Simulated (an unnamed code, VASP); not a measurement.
One calculation of GeW4, two programs

The input INCAR:

```
  PREC = Accurate
  ENCUT = 520
  EDIFF = 1E-6
  ISMEAR = 0
  SIGMA = 0.1
  LREAL = F
  LASPH = T
  NELM = 80
  ALGO = Normal
  ISIF = 2
  LWAVE = F
  LCHARG = T
  GGA = PE
  LELF = T
  LVHAR = T
  NBANDS = 43
```

The input KPOINTS:

```
regular mesh
0
Gamma
  4 4 4
```

Contents of POSCAR:

```
GeW4
1.0
   -3.0312276800      3.0312276800      3.0312276800
    3.0312276800     -3.0312276800      3.0312276800
    3.0312276800      3.0312276800     -3.0312276800
Ge W
1 4
Direct
    0.0000000000      0.0000000000      0.0000000000
    0.3495999900      0.3495999900      0.3495999900
    0.6504000100      0.0000000000      0.0000000000
    0.0000000000      0.0000000000      0.6504000100
    0.0000000000      0.6504000100      0.0000000000
```

Input for the unnamed code:

```yaml
crystal:
  lattice:
    - [-3.03122768, 3.03122768, 3.03122768]
    - [3.03122768, -3.03122768, 3.03122768]
    - [3.03122768, 3.03122768, -3.03122768]
  atoms:
    - { symbol: Ge, position: [0.0, 0.0, 0.0] }
    - { symbol: W, position: [0.34959999, 0.34959999, 0.34959999] }
    - { symbol: W, position: [0.65040001, 0.0, 0.0] }
    - { symbol: W, position: [0.0, 0.0, 0.65040001] }
    - { symbol: W, position: [0.0, 0.65040001, 0.0] }
basis:
  ecutwfc: 420
kpoints:
  mp_grid: { grid: [4, 4, 4] }
hamiltonian:
  xc: pbe
scf:
  occupations: { method: gaussian, width: 0.1 }
  lower_state_search: "off"
output:
  forces: true
  stress: true
  eigenvalues: true
```

Change from the starting cell: species swapped into the GeF4 type (I-43m, No. 217).

Alike in both runs: task single point; functional PBE; k mesh 4 × 4 × 4; occupations gaussian, width 0.1 eV; no spin polarisation.

|  | VASP | unnamed code |
| --- | --- | --- |
| version | VASP 6.6.1 | unnamed code |
| potentials or method | VASP PAW PBE potentials, release 64 (Ge_d, W_sv) | scalar-relativistic, plane waves, PAW |
| plane-wave cutoff (eV) | 520 | 420 |
| valence electrons in the cell | 70 | 70 |

|  | VASP | unnamed code | unnamed code less VASP |
| --- | --- | --- | --- |
| gap on the k mesh at the Fermi level (eV) | none | none | - |
| rms of the force components (eV/Å) | 14.023 | 13.299 | -0.7238 |

Atom by atom the forces differ by 0.724 eV/Å (rms over components). A gap of «none» marks a metal or a gap that the smearing closes. The functional is the same, so the differences come from potentials, cutoffs and numerics.

The k mesh is coarse, so the values compare programs but aren't converged. Neither program's run includes spin-orbit coupling.

Cost of the runs:

|  | unnamed code | VASP |
| --- | --- | --- |
| wall time | 3.5 s | not given |
| run on | 1 thread | 1 core |
| processor | Arm Neoverse V1 | Intel Xeon 6975P-C (Granite Rapids) |
| launch command | `dft run input.yaml --threads 1 --pin off --max-ram 2560MiB --backend cpu --events-out ev --progress --plain --runs-dir out` | `mpirun -np 1 vasp_std > vasp.out` |

Each run was timed once on a shared host, so it is rough. A time includes anything else that the run computed. The unnamed code was a development build. These times show the scale of the cost.
